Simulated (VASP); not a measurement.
Input of a VASP 6.6.1 run:

Contents of INCAR:

```
SYSTEM = YSi11O23
ALGO = Normal
EDIFF = 1E-6
ENCUT = 520
GGA_COMPAT = .FALSE.
ISIF = 2
ISMEAR = -1
LASPH = .TRUE.
LCHARG = .TRUE.
LELF = .TRUE.
LREAL = Auto
LVHAR = .TRUE.
LWAVE = .FALSE.
NBANDS = 120
NELECT = 192.0
NELM = 120
PREC = Accurate
SIGMA = 0.01
```

File KPOINTS:

```
Automatic mesh
0
Gamma
  1 1 1
  0.25 0.25 0.25
```

File POSCAR:

```
YSi11O23
1.0
   -2.5104095100      4.3481568300      5.5092742100
    5.0208190300      0.0000000000      5.5092742100
    5.0208190300      8.6963136500      0.0000000000
Si O Y
11 23 1
Direct
    0.4349011100      0.9051048600      0.0345613600
    0.8748545200      0.4446836900      0.2897613900
    0.0149889500      0.0303576400      0.2480119500
    0.4954042500      0.4964645500      0.0087997500
   -0.1227617500      0.6865309200      0.5046255700
    0.6063442800      0.0720294300      0.1931223600
    0.4307752600      0.8599136200      0.5273914600
    0.9244989000      0.4104192300      0.8053473100
    0.0209132400     -0.0085851900      0.7398835600
    0.0974584200      0.5783505700      0.9623144600
    0.6241522600      0.0115698200      0.6843849600
   -0.1276191800      0.5360962900      0.4220060000
    0.5945348400      0.9522252100      0.0886782300
    0.0190965200      0.8300414000      0.3885097100
    0.4946212400      0.3007740200      0.1446685900
    0.2155922200      0.0112063900      0.1162641600
    0.6543843100      0.4703226800      0.2913462900
    0.5125129700      0.1986085100      0.5870727600
    0.8334520300      1.0519723900      0.1834932000
    0.4393444700      0.6724124300      0.0880564400
    0.9911278600      0.2108122000      0.3149881100
    0.4860045300     -0.0010510000      0.3631532700
    1.0025675900      0.5603750200      0.1362735900
    0.0518628200      0.4239708600      0.9019342800
    0.6479886500      0.8242380900      0.5875408700
    0.0198724300      0.8041750900      0.8789207200
    0.2379999400     -0.0178149700      0.6234301900
    0.6969835800      0.4921519500      0.8797394400
    0.3339872500      0.5262014900      0.9246836400
    0.8528283200      0.9964679200      0.6653739600
    0.4110656300      0.6504606800      0.5401436800
    0.9663643000      0.1902430900      0.7919821100
    0.4972982700     -0.0401015700      0.8540376700
    0.9832844100      0.5541320900      0.6362437200
    0.3942250600      0.4506142400      0.4450287300
```

Potentials or basis: VASP PAW LDA potentials, release 64 (Si, O, Y_sv).

Command:

```bash
$ cat potpaw_LDA.64/Si/POTCAR potpaw_LDA.64/O/POTCAR potpaw_LDA.64/Y_sv/POTCAR > POTCAR
$ mpirun -np 1 vasp_std > vasp.out
```

**Question.** Estimate the largest force.

**Answer.** 0.444 eV/Å.

Forces in eV/Å, atoms in the order of the input:
```
Si  -0.016  0.023 -0.021
Si   0.000  0.072  0.065
Si  -0.023  0.016  0.033
Si   0.031 -0.011 -0.005
Si  -0.081  0.077  0.054
Si   0.041  0.014  0.020
Si   0.081 -0.037  0.065
Si  -0.025  0.027  0.015
Si   0.039  0.016  0.021
Si  -0.012  0.003  0.026
Si  -0.052 -0.003 -0.018
O    0.040 -0.154  0.114
O    0.304 -0.065 -0.132
O    0.165 -0.233 -0.155
O   -0.256 -0.047  0.161
O   -0.075  0.184 -0.112
O    0.036  0.219 -0.013
O   -0.111 -0.026 -0.042
O    0.181  0.166 -0.100
O   -0.159 -0.222  0.166
O    0.023 -0.388 -0.084
O   -0.158  0.123  0.030
O   -0.166 -0.086 -0.227
O    0.253 -0.208  0.095
O   -0.003 -0.107  0.100
O   -0.229 -0.064  0.061
O   -0.136  0.068 -0.184
O   -0.032  0.165 -0.067
O    0.313  0.248 -0.071
O    0.146  0.149 -0.130
O   -0.049 -0.181  0.147
O   -0.041 -0.118  0.069
O   -0.101  0.136  0.089
O    0.138 -0.104 -0.239
Y   -0.066  0.348  0.269
```

Caveat: the k points lie up to 0.92 Å⁻¹ apart, too coarse for converged energies, forces and pressures; the cell carries a net charge on a neutralising background, which shifts energy and pressure.

Cost: the LDA single point behind this (35 atoms in its input) took 2.2 min of wall time on one MPI rank of Intel Xeon 8259CL. The host was shared with other jobs, which can slow a run.
